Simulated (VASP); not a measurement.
# Si2Se (Pnnm) in VASP: a series of runs, part 2 of 2

VASP 6.6.1. The steps go on from the part before.

**5. Relaxation of cell and atoms, PBE**

This run uses another cell than the first one, of 15.83 Å³/atom.

The input, INCAR:

```
PREC     = Accurate       # precision mode
ENCUT    = 600            # plane-wave cutoff, eV
EDIFF    = 1E-6           # SCF threshold, eV
ISMEAR   = 0              # smearing method
SIGMA    = 0.1            # smearing width, eV
LREAL    = False          # projectors in reciprocal space
LASPH    = True           # aspherical terms in the spheres
NELM     = 60             # most SCF steps
ALGO     = Normal         # electronic algorithm
ISIF     = 3              # what is computed and relaxed
LWAVE    = False          # write WAVECAR
LCHARG   = False          # write CHGCAR
GGA      = PE             # functional
IBRION   = 2              # ionic algorithm
NSW      = 90             # ionic steps
EDIFFG   = -0.04          # ionic threshold
```

The input, KPOINTS:

```
Automatic mesh
0
Gamma
  4 4 6
```

The input, POSCAR:

```
Si2Se
1.0
    5.2781536900      0.0000000000      0.0000000000
    0.0000000000      6.0771644200      0.0000000000
    0.0000000000      0.0000000000      2.9613733100
Si Se
4 2
Direct
    0.1617000000      0.3727000100      0.0000000000
    0.8383000000      0.6272999900      0.0000000000
    0.6617000000      0.1272999900      0.5000000000
    0.3383000000      0.8727000100      0.5000000000
    0.0000000000      0.0000000000      0.0000000000
    0.5000000000      0.5000000000      0.5000000000
```

Command:

```
> cat potpaw_PBE.64/Si/POTCAR potpaw_PBE.64/Se/POTCAR > POTCAR
> mpirun -np 1 vasp_std > vasp.out
```

Wall time 9.3 min (1 thread of AMD EPYC 9R14 (Zen 4), shared host); peak memory 0.22 GiB.

The run converged. Its results:

```yaml
Free_energy: -25.3499 eV
Relaxed_volume: 19.44 Å³/atom
Relaxed_cell: a = 4.949 Å, b = 7.205 Å, c = 3.270 Å, α = 90.00°, β = 90.00°, γ = 90.00°
Space_group_after_relaxing_to_0.1_Å: Pnnm (No. 58)
Energy_gained_by_relaxing: 305.2 meV/atom
Ionic_steps: 18
Pressure_after_relaxing: 0.1 GPa
Largest_force_after_relaxing: 0.017 eV/Å
Band_gap_on_the_k_mesh: zero (bands 14 and 15 overlap by 2.12 eV)
```

Forces on the atoms (eV/Å):
```
Si   0.004  0.016  0.000
Si  -0.004 -0.016  0.000
Si   0.004 -0.016  0.000
Si  -0.004  0.016  0.000
Se   0.000  0.000  0.000
Se   0.000  0.000  0.000
```

Stress tensor (GPa, compression positive):
```
0.20 0.00 0.00
0.00 0.10 0.00
0.00 0.00 0.05
```

The path:
```
step  energy change (eV)  largest force (eV/Å)  pressure (GPa)  volume (Å³)
   1              0.0000                0.3372           22.13        94.99
   2             -1.3463                0.2477           -2.84       128.33
   3             -1.4075                0.2381            0.45       120.11
   4             -1.4094                0.2373           -0.05       121.30
   5             -1.4978                0.0985           -0.19       121.93
   6             -1.6335                0.3120           -0.36       123.17
   7             -1.6387                0.4156           -0.21       123.40
   8             -1.6825                0.2790           -0.01       123.07
   9             -1.6926                0.2632            0.10       122.80
  10             -1.7250                0.2095           -0.46       123.12
  11             -1.7473                0.2236           -1.27       123.53
  12             -1.7664                0.2231           -1.00       122.25
  13             -1.8084                0.2427           -0.14       118.42
  14             -1.7295                0.3254            2.29       110.80
  15             -1.8124                0.2752            0.22       116.93
  16             -1.8244                0.1764            0.08       116.89
  17             -1.8304                0.0446           -0.09       116.82
  18             -1.8313                0.0169            0.11       116.61
```

Final structure:
```cif
data_structure
_symmetry_space_group_name_H-M 'P 1'
_symmetry_Int_Tables_number 1
_cell_length_a 4.9488
_cell_length_b 7.2053
_cell_length_c 3.2704
_cell_angle_alpha 90.000
_cell_angle_beta 90.000
_cell_angle_gamma 90.000
_cell_volume 116.61
loop_
_atom_site_label
_atom_site_type_symbol
_atom_site_fract_x
_atom_site_fract_y
_atom_site_fract_z
_atom_site_occupancy
Si1 Si 0.14100 0.35867 0.00000 1
Si2 Si 0.85900 0.64133 0.00000 1
Si3 Si 0.64100 0.14133 0.50000 1
Si4 Si 0.35900 0.85867 0.50000 1
Se1 Se 0.00000 0.00000 0.00000 1
Se2 Se 0.50000 0.50000 0.50000 1
```

Levels at points of the mesh, in eV from the Fermi level:
| k point | band 11 | band 12 | band 13 | band 14 | band 15 | band 16 | band 17 | band 18 |
| --- | --- | --- | --- | --- | --- | --- | --- | --- |
| (0.00, 0.00, 0.00) | -1.79 | -1.34 | -1.15 | 1.07 | 1.96 | 2.58 | 2.74 | 3.09 |
| (0.50, 0.00, 0.00) | -1.50 | -1.50 | -0.72 | -0.72 | 1.25 | 1.25 | 2.45 | 2.45 |
| (0.00, 0.50, 0.00) | -1.75 | -1.75 | -0.61 | -0.61 | 2.97 | 2.97 | 3.76 | 3.76 |
| (0.50, 0.50, 0.00) | -1.49 | -1.49 | 0.23 | 0.23 | 2.23 | 2.23 | 2.55 | 2.55 |
| (0.00, 0.00, 0.50) | -2.39 | -2.39 | -2.12 | -2.12 | -0.18 | -0.18 | 0.60 | 0.60 |
| (0.50, 0.00, 0.50) | -2.62 | -2.62 | 0.54 | 0.54 | 0.95 | 0.95 | 1.69 | 1.69 |
| (0.00, 0.50, 0.50) | -3.36 | -3.36 | -2.30 | -2.30 | -0.68 | -0.68 | 1.61 | 1.61 |
| (0.50, 0.50, 0.50) | -2.88 | -2.88 | -0.76 | -0.76 | -0.74 | -0.74 | 2.27 | 2.27 |

Caveat: the volume moved by over 15 % at a fixed basis, so the end points are rough.

**6. Single point, PBE**

This run uses another cell than the first one, of 19.41 Å³/atom.

The input, INCAR:

```
ALGO = Normal
EDIFF = 1E-6
ENCUT = 520
GGA = PE
ISIF = 2
ISMEAR = 0
LASPH = True
LCHARG = False
LREAL = False
LWAVE = False
NBANDS = 23
NELM = 60
PREC = Accurate
SIGMA = 0.1
```

The input, KPOINTS:

```
k-points
0
Gamma
  8 6 12
```

The input, POSCAR:

```
Si2Se
1.0
    4.9460828011      0.0000000000      0.0000000000
    0.0000000000      7.1345591249      0.0000000000
    0.0000000000      0.0000000000      3.2999621844
Si Se
4 2
Direct
    0.1442783910      0.3592261182      0.0000000000
    0.8557216090      0.6407738818      0.0000000000
    0.6442783910      0.1407738818      0.5000000000
    0.3557216090      0.8592261182      0.5000000000
    0.0000000000      0.0000000000      0.0000000000
    0.5000000000      0.5000000000      0.5000000000
```

Potentials or basis: VASP PAW PBE potentials, release 64 (Si, Se).

Command:

```
> cat potpaw_PBE.64/Si/POTCAR potpaw_PBE.64/Se/POTCAR > POTCAR
> mpirun -np 1 vasp_std > vasp.out
```

Run time: 4.7 min. Hardware: 1 thread of AMD EPYC 9R14 (Zen 4), shared host; peak memory 0.41 GiB.

It converged, with:

```yaml
Free_energy: -25.3897 eV
Pressure: 0.0 GPa
Largest_force: 0.006 eV/Å
Band_gap_on_the_k_mesh: zero (bands 14 and 15 overlap by 2.28 eV)
```

Forces on the atoms (eV/Å):
```
Si  -0.005  0.003  0.000
Si   0.005 -0.003  0.000
Si  -0.005 -0.003  0.000
Si   0.005  0.003  0.000
Se   0.000  0.000  0.000
Se   0.000  0.000  0.000
```

Levels at points of the mesh, in eV from the Fermi level:
```csv
k point,band 12,band 13,band 14,band 15,band 16,band 17
"(0.00, 0.00, 0.00)",-1.63,-1.03,1.12,1.85,2.56,2.56
"(0.50, 0.00, 0.00)",-1.80,-0.73,-0.73,1.18,1.18,2.22
"(0.00, 0.50, 0.00)",-2.05,-0.65,-0.65,2.86,2.86,3.55
"(0.50, 0.50, 0.00)",-1.79,0.10,0.10,1.99,1.99,2.57
"(0.00, 0.00, 0.50)",-2.51,-2.12,-2.12,-0.25,-0.25,0.53
"(0.50, 0.00, 0.50)",-2.69,0.56,0.56,0.98,0.98,1.67
"(0.00, 0.50, 0.50)",-3.48,-2.34,-2.34,-0.75,-0.75,1.62
"(0.50, 0.50, 0.50)",-2.91,-0.82,-0.82,-0.74,-0.74,2.22
```

**7. Summary**

| task | cell | k mesh | cutoff (eV) | gap on the mesh (eV) | pressure (GPa) | relaxed volume (Å³/atom) | largest force (eV/Å) |
| --- | --- | --- | --- | --- | --- | --- | --- |
| relaxation of cell and atoms | relaxed from a = 4.968, b = 7.198, c = 3.268 Å, 6 atoms, atomic positions A | 8 × 6 × 12 | 600 | none | 0.0 | 19.41 | 0.01 |
| single point | a = 5.278, b = 6.077, c = 2.961 Å, 6 atoms, atomic positions B | 4 × 4 × 6 | 520 | none | 22.1 | - | 0.34 |
| single point | a = 4.968, b = 7.198, c = 3.268 Å, 6 atoms, atomic positions A | 4 × 4 × 6 | 520 | none | 0.1 | - | 0.01 |
| relaxation of cell and atoms | relaxed from a = 5.278, b = 6.077, c = 2.961 Å, 6 atoms, atomic positions B | 4 × 4 × 6 | 600 | none | 0.1 | 19.44 | 0.02 |
| single point | a = 4.946, b = 7.135, c = 3.300 Å, 6 atoms, atomic positions C | 8 × 6 × 12 | 520 | none | 0.0 | - | 0.01 |

Alike in all rows: level PBE; potentials or basis VASP PAW PBE potentials, release 64 (Si, Se); no spin polarisation; smearing gaussian 0.1 eV.

Caveats: the cell stands under pressure (at least some runs); the volume moved by over 15 % at a fixed basis, so the end points are rough (at least some runs).

Total energies depend on the potentials used, so only differences within one code and one set of settings carry meaning.
